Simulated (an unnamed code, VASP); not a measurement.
# FeS2 in VASP and in the unnamed code

```xyz
6
Lattice="4.4747 0.0000 0.0000 0.0000 5.4540 0.0000 0.0000 0.0000 3.4127" Properties=species:S:1:pos:R:3 pbc="T T T"
Fe    2.2373    2.7270    1.7063
Fe    0.0000    0.0000    0.0000
S     1.3381    4.7878    1.7063
S     3.1365    0.6663    1.7063
S     0.8992    2.0608    0.0000
S     3.5755    3.3933    0.0000
```

Alike in both runs: task single point; functional r2SCAN; k mesh 6 × 4 × 6; no spin polarisation.

|  | VASP | unnamed code |
| --- | --- | --- |
| version | VASP 6.6.1 | unnamed code |
| potentials or method | VASP PAW PBE potentials, release 64 (Fe, S) | plane waves, PAW |
| plane-wave cutoff (eV) | 660 | 500 |
| occupations | gaussian, width 0.01 eV | fixed |
| valence electrons in the cell | 40 | 56 |

VASP gave:

```
gap on the k mesh at the Fermi level (eV)                     : 1.35
pressure (GPa)                                                : -4.4
traceless stress, the component that is largest in VASP (GPa) : 0.26
rms of the force components (eV/Å)                            : 0.037
```

**Question.** Which values does the unnamed code return?

**Answer.** gap on the k mesh at the Fermi level (eV): 1.39; pressure (GPa): -4.3; traceless stress, the component that is largest in VASP (GPa): 0.10; rms of the force components (eV/Å): 0.012.

VASP's potentials were made for PBE, not for r2SCAN. Atom by atom the forces differ by 0.032 eV/Å (rms over components). VASP's potentials hold 40 valence electrons a cell and the unnamed code's 56, so a difference there can come from the potentials and not from the codes.

Cost of the runs:

|  | VASP | unnamed code |
| --- | --- | --- |
| wall time | not given | 13 s |
| run on | 1 core | 2 threads |
| processor | virtual AMD Turin | Arm Neoverse V1 |
| launch command | `mpirun -np 1 vasp_std > vasp.out` | `dft run input.yaml --threads 2 --pin off --max-ram 3686MiB --backend cpu --events-out ev --progress --plain --runs-dir out` |

Each time is that of a single run on a shared host, so it is rough. A run may also have computed things that aren't shown. The unnamed code was a development build.
